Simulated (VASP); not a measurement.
A run of VASP 6.6.1 is set up as follows.

File INCAR:

```
SYSTEM = Ta12HCN
ALGO = Normal
DIPOL = 0.5 0.5 0.446
EDIFF = 1E-6
ENCUT = 520
GGA = PE
IDIPOL = 3
ISIF = 2
ISMEAR = 0
IVDW = 12
LASPH = .True.
LCHARG = .False.
LDIPOL = .True.
LREAL = Auto
LWAVE = .False.
NBANDS = 84
NELM = 80
PREC = Accurate
SIGMA = 0.1
```

File KPOINTS:

```
k-points
0
Gamma
  4 4 1
  0 0 0
```

POSCAR

```
Ta12HCN
1.0
    5.6896945745      0.0000000000      0.0000000000
   -1.8965648582      5.3642954887      0.0000000000
    0.0000000000      0.0000000000     24.8612161666
Ta C N H
12 1 1 1
Direct
    0.2500000000      0.2500000000      0.3217863497
    0.2500000000      0.7500000000      0.3217863497
    0.7500000000      0.2500000000      0.3217863497
    0.7500000000      0.7500000000      0.3217863497
    0.5001894499      0.5019856844      0.4128542533
    0.4991024740      0.0008975260      0.4123642940
    0.0002732101      0.4997267899      0.4132556393
   -0.0019856844     -0.0001894499      0.4128542533
    0.7468660187      0.7531339813      0.5066208083
    0.7412618993      0.2451791918      0.5066942899
    0.2548208082      0.7587381007      0.5066942899
    0.2389613921      0.2610386079      0.5042521255
    1.0631912366      0.4368087634      0.5655351711
    0.9169709406      0.5830290594      0.5555306800
    1.0968121886      0.4031878114      0.6079393546
```

Potentials or basis: VASP PAW PBE potentials, release 64 (Ta_pv, C, N, H).

Run with:

```sh
$ cat potpaw_PBE.64/Ta_pv/POTCAR potpaw_PBE.64/C/POTCAR potpaw_PBE.64/N/POTCAR potpaw_PBE.64/H/POTCAR > POTCAR
$ mpirun -np 1 vasp_std > vasp.out
```

(1) Predict the largest force.

(2) Predict the dispersion energy per atom.

Answers

(1) 0.135 eV/Å.

(2) -0.372 eV.

The PBE+D3(BJ) single point behind this (15 atoms in its input) took 30 min of wall time on one MPI rank of Intel Xeon Platinum 8259CL (Skylake/Cascade Lake). The host was shared, so the time is rough.
